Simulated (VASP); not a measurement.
Input of a VASP 6.6.1 run:

File INCAR:

```
ALGO = Normal ; EDIFF = 1E-7
EDIFFG = -0.002 ; ENCUT = 520
GGA = PE ; IBRION = 2
ISIF = 3 ; ISMEAR = 0
IVDW = 12 ; LASPH = True
LCHARG = False ; LREAL = False
LWAVE = False ; NELM = 60
NSW = 80 ; PREC = Accurate
SIGMA = 1.0
```

The input KPOINTS:

```
k-points
0
Gamma
  12 12 12
```

Contents of POSCAR:

```
MoN2                                    
1.0
    1.4859246154      0.8578989729      4.4999527776
   -1.4859246154      0.8578989729      4.4999527776
   -0.0000000000     -1.7157979546      4.4999527774
  Mo              N             
     1     2
Direct
     0.9980272746545457    0.9980272746545457    0.9980272746536191
     0.2487291353417249    0.2487291353417249    0.2487291353419770
     0.4132435900037334    0.4132435900037334    0.4132435900044073
```

Potentials or basis: VASP PAW PBE potentials, release 64 (Mo_sv, N).

Run with:

```bash
$ cat potpaw_PBE.64/Mo_sv/POTCAR potpaw_PBE.64/N/POTCAR > POTCAR
$ mpirun -np 1 vasp_std > vasp.out
```

Question: What does it give for the relaxed cell?

Answer: a = 4.820 Å, b = 4.820 Å, c = 4.820 Å, α = 35.92°, β = 35.92°, γ = 35.92°.

Question: What does it give for the space group after relaxing (to 0.1 Å)?

Answer: R3m (No. 160).

Question: Predict the band gap on the k mesh.

Answer: Zero (bands 12 and 13 overlap by 1.91 eV).

Final structure:
```
CELL_PARAMETERS angstrom
1.48637 0.85816 4.50416
-1.48637 0.85816 4.50416
0.00000 -1.71632 4.50416
ATOMIC_POSITIONS crystal
Mo 0.99803 0.99803 0.99803
N 0.24883 0.24883 0.24883
N 0.41315 0.41315 0.41315
```

Caveat: so wide a smearing shifts energies and pressures.

The PBE+D3(BJ) cell relaxation behind this (3 atoms in its input) took 12 min of wall time on one MPI rank of AMD EPYC 9R45 (Zen 5). The host was shared with other jobs.
